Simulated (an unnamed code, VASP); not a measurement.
Sr: VASP beside the unnamed code

Contents of INCAR:

```
SYSTEM = Sr
  ALGO = Fast
  EDIFF = 1E-6
  ENCUT = 520
  GGA = PE
  ISIF = 2
  ISMEAR = 0
  LASPH = .True.
  LCHARG = .False.
  LREAL = .False.
  LWAVE = .False.
  NBANDS = 11
  NELM = 80
  PREC = Accurate
  SIGMA = 0.15
```

KPOINTS

```
k-points
0
Gamma
  20 20 20
  0 0 0
```

The input POSCAR:

```
Sr
1.0
   -2.5074475594      2.5074475594      2.1313304255
    2.5074475594     -2.5074475594      2.1313304255
    2.5074475594      2.5074475594     -2.1313304255
Sr
1
Direct
    0.0000000000      0.0000000000      0.0000000000
```

Input for the unnamed code:

```yaml
crystal:
  lattice:
    - [-2.5074475594, 2.5074475594, 2.1313304255]
    - [2.5074475594, -2.5074475594, 2.1313304255]
    - [2.5074475594, 2.5074475594, -2.1313304255]
  atoms:
    - { symbol: Sr, position: [0.0, 0.0, 0.0] }
basis:
  ecutwfc: 420
kpoints:
  mp_grid: { grid: [20, 20, 20] }
hamiltonian:
  xc: pbe
scf:
  occupations: { method: gaussian, width: 0.15 }
output:
  forces: true
  stress: true
  eigenvalues: true
```

Alike in both runs: task single point; functional PBE; k mesh 20 × 20 × 20; occupations gaussian, width 0.15 eV; no spin polarisation.

|  | VASP | unnamed code |
| --- | --- | --- |
| version | VASP 6.6.1 | unnamed code |
| potentials or method | VASP PAW PBE potentials, release 64 (Sr_sv) | scalar-relativistic, plane waves, PAW |
| plane-wave cutoff (eV) | 520 | 420 |
| valence electrons in the cell | 10 | 10 |

|  | VASP | unnamed code | unnamed code less VASP |
| --- | --- | --- | --- |
| gap on the k mesh at the Fermi level (eV) | none | none | - |
| pressure (GPa) | 0.3 | 0.3 | -0.01 |
| traceless stress, the component that is largest in VASP (GPa) | 0.81 | 0.81 | -0.006 |

A gap of «none» marks a metal or a gap that the smearing closes.
